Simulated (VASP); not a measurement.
# CdH2O2 in VASP: single point with HSE06

Aim: the single point of CdH2O2 with HSE06.

All numbers are computed with VASP 6.6.1; they aren't measurements. Logs are shortened: lines on timing, memory, paths and dates and some standing lists are left out, and cuts for length are marked.

## 1. The cell of the first run

The typed cell holds 5 atoms: a = 3.502 Å, b = 3.502 Å, c = 4.569 Å, α = 90.00°, β = 90.00°, γ = 60.00°.

## 2. Single point, HSE06

Input file POSCAR:

```
CdH2O2
1.0
    3.0297247338     -1.7509701269      0.1372681513
    3.0297247338      1.7509701269      0.1372681513
   -0.2070458568      0.0000000000      4.5644478333
Cd H O
1 2 2
Direct
    0.0632280000      0.9367720000      0.0000000000
    0.3965554668      0.2700994668      0.5468689368
    0.7299005332      0.6034445332      0.4531310632
    0.3965538312      0.2700978312      0.7582061386
    0.7299021688      0.6034461688      0.2417938614
```

Input file INCAR.step1:

```
PREC     = Accurate       # precision mode
ENCUT    = 520            # plane-wave cutoff, eV
EDIFF    = 1E-5           # SCF threshold, eV
ISMEAR   = 0              # smearing method
SIGMA    = 0.01           # smearing width, eV
LREAL    = F              # projectors in reciprocal space
LASPH    = T              # aspherical terms in the spheres
NELM     = 60             # most SCF steps
ALGO     = Normal         # electronic algorithm
ISIF     = 2              # what is computed and relaxed
LWAVE    = T              # write WAVECAR
LCHARG   = F              # write CHGCAR
NBANDS   = 21             # bands
GGA      = PE             # functional
KPAR     = 4
```

Input file INCAR.step2:

```
PREC     = Accurate       # precision mode
ENCUT    = 520            # plane-wave cutoff, eV
EDIFF    = 1E-7           # SCF threshold, eV
ISMEAR   = 0              # smearing method
SIGMA    = 0.01           # smearing width, eV
LREAL    = F              # projectors in reciprocal space
LASPH    = T              # aspherical terms in the spheres
NELM     = 60             # most SCF steps
ALGO     = Normal         # electronic algorithm
ISIF     = 2              # what is computed and relaxed
LWAVE    = F              # write WAVECAR
LCHARG   = F              # write CHGCAR
GGA      = PE             # functional
LHFCALC  = T              # exact exchange
HFSCREEN = 0.2079         # screening, 1/A
PRECFOCK = Fast         
NBANDS   = 21             # bands
ISTART   = 1            
KPAR     = 4
```

Input file KPOINTS:

```
regular mesh
0
Gamma
  6 6 4
```

Potentials or basis: VASP PAW PBE potentials, release 64 (Cd, H, O).

Command:

```bash
cat potpaw_PBE.64/Cd/POTCAR potpaw_PBE.64/H/POTCAR potpaw_PBE.64/O/POTCAR > POTCAR
cp INCAR.step1 INCAR
mpirun -np 4 vasp_std > vasp.out
cp INCAR.step2 INCAR
mpirun -np 4 vasp_std > vasp.out
```

OUTCAR:

```text
PREC = Accurate
   ENCUT = 520
   EDIFF = 1E-7
   ISMEAR = 0
   LREAL = F
   LASPH = T
   NELM = 60
   ISIF = 2
   GGA = PE
   LHFCALC = T
   HFSCREEN = 0.2079
   PRECFOCK = Fast
   ISTART = 1

 ion  position               nearest neighbor table
   1  0.063  0.937  0.000-   5 2.30   5 2.30   4 2.30   4 2.30   4 2.30   5 2.30
   2  0.397  0.270  0.547-   4 0.97
   3  0.730  0.603  0.453-   5 0.97
   4  0.397  0.270  0.758-   2 0.97   1 2.30   1 2.30   1 2.30
   5  0.730  0.603  0.242-   3 0.97   1 2.30   1 2.30   1 2.30

  LATTYP: Found a base centered monoclinic cell.
 ALAT       =     6.0656655061
 B/A-ratio  =     0.5773381751
 C/A-ratio  =     0.7532794666
 COS(beta)  =    -0.0000533026

  Lattice vectors:

 A1 = (   3.0297247338,  -1.7509701269,   0.1372681513)
 A2 = (   3.0297247338,   1.7509701269,   0.1372681513)
 A3 = (  -0.2070458568,   0.0000000000,   4.5644478333)

Analysis of symmetry for initial positions (statically):
=====================================================================
 Subroutine PRICEL returns:
 Original cell was already a primitive cell.

 Routine SETGRP: Setting up the symmetry group for a
 base centered monoclinic supercell.

 Subroutine GETGRP returns: Found  4 space group operations
 (whereof  2 operations were pure point group operations)
 out of a pool of  4 trial point group operations.

The static configuration has the point symmetry C_2 .
 The point group associated with its full space group is C_2h.

Analysis of symmetry for dynamics (positions and initial velocities):
=====================================================================
 Subroutine PRICEL returns:
 Original cell was already a primitive cell.

 Routine SETGRP: Setting up the symmetry group for a
 base centered monoclinic supercell.

 Subroutine GETGRP returns: Found  4 space group operations
 (whereof  2 operations were pure point group operations)
 out of a pool of  4 trial point group operations.

The dynamic configuration has the point symmetry C_2 .
 The point group associated with its full space group is C_2h.

 Subroutine INISYM returns: Found  4 space group operations
 (whereof  2 operations are pure point group operations),
 and found     1 'primitive' translations

----------------------------------------------------------------------------------------

                                     Primitive cell

  volume of cell :      48.5279

  direct lattice vectors                    reciprocal lattice vectors
     3.029724734 -1.750970127  0.137268151     0.164693024 -0.285555985  0.007470566
     3.029724734  1.750970127  0.137268151     0.164693024  0.285555985  0.007470566
    -0.207045857  0.000000000  4.564447833    -0.009905736  0.000000000  0.218635220

  length of vectors
     3.501995273  3.501995273  4.569141277     0.329729923  0.329729923  0.218859506

  position of ions in fractional coordinates (direct lattice)
     0.063228000  0.936772000  1.000000000
     0.396555467  0.270099467  0.546868937
     0.729900533  0.603444533  0.453131063
     0.396553831  0.270097831  0.758206139
     0.729902169  0.603446169  0.241793861

  ion indices of the primitive-cell ions
   primitive index   ion index
                 1           1
                 2           2
                 3           3
                 4           4
                 5           5

----------------------------------------------------------------------------------------

 KPOINTS: regular mesh

Automatic generation of k-mesh.
 Grid dimensions read from file:
 generate k-points for:    6    6    4

 Generating k-lattice:

  Cartesian coordinates                     Fractional coordinates (reciprocal lattice)
     0.027448837 -0.047592664  0.001245094     0.166666667 -0.000000000  0.000000000
     0.027448837  0.047592664  0.001245094    -0.000000000  0.166666667  0.000000000
    -0.002476434  0.000000000  0.054658805    -0.000000000 -0.000000000  0.250000000

  Length of vectors
     0.054954987  0.054954987  0.054714876

  Shift w.r.t. Gamma in fractional coordinates (k-lattice)
     0.000000000  0.000000000  0.000000000

 Subroutine IBZKPT returns following result:
 ===========================================

 Found     47 irreducible k-points:

 Following reciprocal coordinates:
            Coordinates               Weight
  0.000000  0.000000  0.000000      1.000000
  0.166667 -0.000000 -0.000000      4.000000
  0.333333 -0.000000 -0.000000      4.000000
  0.500000  0.000000  0.000000      2.000000
  0.166667  0.166667 -0.000000      2.000000
  0.333333  0.166667  0.000000      4.000000
[... 16 lines left out ...]
 -0.333333  0.166667  0.250000      4.000000
 -0.166667  0.166667  0.250000      4.000000
 [... further k-points ...]
   k-points           NKPTS =     47   k-points in BZ     NKDIM =    144   number of bands    NBANDS=     21
   number of dos      NEDOS =    301   number of ions     NIONS =      5
   total plane-waves  NPLWV =  28224
   dimension x,y,z NGX =    28 NGY =   28 NGZ =   36
   dimension x,y,z NGXF=    56 NGYF=   56 NGZF=   72
   ions per type =               1   2   2
   NGX,Y,Z   is equivalent  to a cutoff of  13.29, 13.29, 13.10 a.u.
   NGXF,Y,Z  is equivalent  to a cutoff of  26.58, 26.58, 26.20 a.u.
 SYSTEM =  unknown system
   PREC   = accura    normal or accurate (medium, high low for compatibility)
   ISTART =      1    job   : 0-new  1-cont  2-samecut
   ICHARG =      0    charge: 1-file 2-atom 10-const
   ISPIN  =      1    spin polarized calculation?
   LNONCOLLINEAR =      F non collinear calculations
   LSORBIT =      F    spin-orbit coupling
   LASPH  =      T    aspherical Exc in radial PAW
   ENCUT  =  520.0 eV  38.22 Ry    6.18 a.u.   6.51  6.51  8.50*2*pi/ulx,y,z
   NELM   =     60;   NELMIN=  2; NELMDL=  0     # of ELM steps
   EDIFF  = 0.1E-06   stopping-criterion for ELM
   LREAL  =      F    real-space projection
   EDIFFG = 0.1E-05   stopping-criterion for IOM
   NSW    =      0    number of steps for IOM
   IBRION =     -1    ionic relax: 0-MD 1-quasi-New 2-CG
   NFREE  =      0    steps in history (QN), initial steepest desc. (CG)
   ISIF   =      2    stress and relaxation
   ISYM   =      3    0-nonsym 1-usesym 2-fastsym
   POTIM  = 0.5000    time-step for ionic-motion
   TEBEG  =    0.0;   TEEND  =   0.0 temperature during run
   PSTRESS=    0.0 pullay stress
   NELECT =      26.0000    total number of electrons
   NUPDOWN=      -1.0000    fix difference up-down
   EMIN   =  10.00;   EMAX   =-10.00  energy-range for DOS
   EFERMI =   0.00;   METHOD = LEGACY
   ISMEAR =     0;   SIGMA  =   0.01  broadening in eV -4-tet -1-fermi 0-gaus
   EFERMI_NEDOS =   21; number of points for ismear=-14 and -15
   IALGO  =     38    algorithm
   IMIX   =      1    mixing-type and parameters
     AMIX     =   0.40;   BMIX     =  1.00
     AMIX_MAG =   1.60;   BMIX_MAG =  1.00
  volume/ion in A,a.u.               =       9.71        65.50
  Fermi-wavevector in a.u.,A,eV,Ry     =   1.329644  2.512663 24.054460  1.767953
  Thomas-Fermi vector in A             =   2.458791
   LORBIT       =      0    0 simple, 1 ext, 2 COOP (PROOUT), +10 PAW based schemes
   GGA     = PE    functional components
   LHFCALC =     T    Hartree Fock is set to
   PRECFOCK=fast      Normal, Fast or Accurate (Low or Medium for compatibility)
   ENCUT4O =  -1.0   cutoff for four orbital integrals eV
   NKREDX  =     1    reduce k-point grid by
   NKREDY  =     1    reduce k-point grid by
   NKREDZ  =     1    reduce k-point grid by
   AEXX    =    0.2500 exact exchange contribution
   HFSCREEN=    0.2079 screening length (either q_TF or 0.3 A-1)
   HFSCREENC=   0.2079 screening length for correlation (either q_TF or 0.3 A-1)
   ENCUTFOCK=  -1.0 apply spherical cutoff to Coloumb kernel
   IVDW    =     0    specifies the selected vdW correction
   LEPSILON=     F    determine dielectric tensor
   LRPA    =     F    only Hartree local field effects (RPA)
 non-spin polarized calculation
 Gauss-broadening in eV      SIGMA  =   0.01
  energy-cutoff  :      520.00
  volume of cell :       48.53
 maximum number of plane-waves:      1331
 NGX is ok and might be reduce to    28

 number of electron      25.9999997 magnetization

 Free energy of the ion-electron system (eV)
  ---------------------------------------------------
  ext. energy  EPLUGINS =         0.00000000
  ---------------------------------------------------
  free energy    TOTEN  =       -28.14562583 eV

  energy without entropy =      -28.14562583  energy(sigma->0) =      -28.14562583

 E-fermi :  -0.9569     XC(G=0):  -8.2663

 val. band max:       -1.0280360521   @ k =   0.5000   0.5000   0.0000
 cond. band min:       2.3829022310   @ k =   0.0000   0.0000   0.0000
 fundamental gap:      3.4109382831
 Fermi energy:        -0.9568631106

 k-point     1 :       0.0000    0.0000    0.0000
  band No.  band energies     occupation
      1     -21.2227      2.00000
      2     -20.0863      2.00000
      3      -9.1948      2.00000
      4      -8.1782      2.00000
      5      -8.1782      2.00000
      6      -7.3478      2.00000
[... 13 lines left out ...]
     20      16.2778      0.00000
     21      18.3654      0.00000

 k-point     2 :       0.1667   -0.0000   -0.0000
  band No.  band energies     occupation
      1     -21.1090      2.00000
      2     -20.1374      2.00000
      3      -8.9399      2.00000
      4      -8.1667      2.00000
      5      -8.0689      2.00000
      6      -7.4323      2.00000
[... 13 lines left out ...]
     20      16.4425      0.00000
     21      17.3660      0.00000

 k-point     3 :       0.3333   -0.0000   -0.0000
  band No.  band energies     occupation
      1     -20.8402      2.00000
      2     -20.2723      2.00000
      3      -8.5514      2.00000
      4      -7.9221      2.00000
      5      -7.8974      2.00000
      6      -7.6753      2.00000
[... 13 lines left out ...]
     20      14.9871      0.00000
     21      16.0781      0.00000

 k-point     4 :       0.5000    0.0000    0.0000
  band No.  band energies     occupation
      1     -20.6328      2.00000
      2     -20.4084      2.00000
      3      -8.5169      2.00000
      4      -7.9039      2.00000
      5      -7.8437      2.00000
      6      -7.3121      2.00000
[... 13 lines left out ...]
     20      14.8391      0.00000
     21      16.0687      0.00000

 k-point     5 :       0.1667    0.1667   -0.0000
  band No.  band energies     occupation
      1     -21.1090      2.00000
      2     -20.1374      2.00000
      3      -8.9400      2.00000
      4      -8.1667      2.00000
      5      -8.0689      2.00000
      6      -7.4324      2.00000
[... 13 lines left out ...]
     20      16.4427      0.00000
     21      17.3663      0.00000
[... 382 lines left out ...]
     20      14.6488      0.00000
     21      17.5074      0.00000

 k-point    22 :       0.5000    0.1667    0.2500
  band No.  band energies     occupation
      1     -20.6516      2.00000
      2     -20.3763      2.00000
      3      -8.6003      2.00000
      4      -8.0278      2.00000
      5      -7.8370      2.00000
      6      -7.5379      2.00000
[... 13 lines left out ...]
     20      14.9919      0.00000
     21      16.7645      0.00000

 k-point    23 :      -0.3333    0.1667    0.2500
  band No.  band energies     occupation
      1     -20.6219      2.00000
      2     -20.4091      2.00000
      3      -8.4657      2.00000
      4      -8.1019      2.00000
      5      -7.7363      2.00000
      6      -7.6295      2.00000
[... 13 lines left out ...]
     20      14.6404      0.00000
     21      16.7896      0.00000

 k-point    24 :      -0.1667    0.1667    0.2500
  band No.  band energies     occupation
      1     -20.8366      2.00000
      2     -20.3110      2.00000
      3      -8.5986      2.00000
      4      -8.2156      2.00000
      5      -7.9095      2.00000
      6      -7.5412      2.00000
[... 13 lines left out ...]
     20      14.6489      0.00000
     21      17.5073      0.00000

 [... further k-points ...]

------------------------ aborting loop because EDIFF is reached ----------------------------------------

  FORCE on cell =-STRESS in cart. coord.  units (eV):
  Direction    XX          YY          ZZ          XY          YZ          ZX
  --------------------------------------------------------------------------------------
  -------------------------------------------------------------------------------------
  Total        0.8068027      0.8078797      0.6192140      0.0000000      0.0000000      0.0089829
  in kB       26.6370498     26.6726080     20.4437044      0.0000000      0.0000000      0.2965766
  external PRESSURE =      24.5844541 kB  Pullay stress =       0.0000000 kB

 VOLUME and BASIS-vectors are now :
 -----------------------------------------------------------------------------
  energy-cutoff  :      520.00
  volume of cell :       48.53
      direct lattice vectors                 reciprocal lattice vectors
     3.029724734 -1.750970127  0.137268151     0.164693024 -0.285555985  0.007470566
     3.029724734  1.750970127  0.137268151     0.164693024  0.285555985  0.007470566
    -0.207045857  0.000000000  4.564447833    -0.009905736  0.000000000  0.218635220

 POSITION                                       TOTAL-FORCE (eV/Angst)
 -----------------------------------------------------------------------------------
      3.02972      1.52955      0.13727        -0.000000      0.000000      0.000000
      1.90655     -0.22142      2.58767        -0.005713     -0.000000      0.124449
      3.94585     -0.22142      2.25132         0.005713     -0.000000     -0.124449
      1.86279     -0.22142      3.55230         0.006272     -0.000000     -0.143434
      3.98962     -0.22142      1.28668        -0.006272     -0.000000      0.143434
 -----------------------------------------------------------------------------------
    total drift:                                0.000000      0.000000      0.000000

  FREE ENERGIE OF THE ION-ELECTRON SYSTEM (eV)
  ---------------------------------------------------
  free  energy   TOTEN  =       -28.1456258269 eV

  energy  without entropy=      -28.1456258269  energy(sigma->0) =      -28.14562583
```

It took 32 min on 4 MPI ranks of Intel Xeon Platinum 8259CL at 2.50GHz (Skylake/Cascade Lake), shared host; peak memory 0.32 GiB.

What came out:

```yaml
Free_energy: -28.1456 eV
Pressure: 2.5 GPa
Largest_force: 0.144 eV/Å
Band_gap_on_the_k_mesh: 3.41 eV (least direct gap 3.83 eV)
```

Forces in eV/Å, atoms in the order of the input:
```
Cd   0.000  0.000  0.000
H   -0.006  0.000  0.124
H    0.006  0.000 -0.124
O    0.006  0.000 -0.143
O   -0.006  0.000  0.143
```

Caveat: the PAW data sets were made with another functional, which shifts forces and pressure a little.
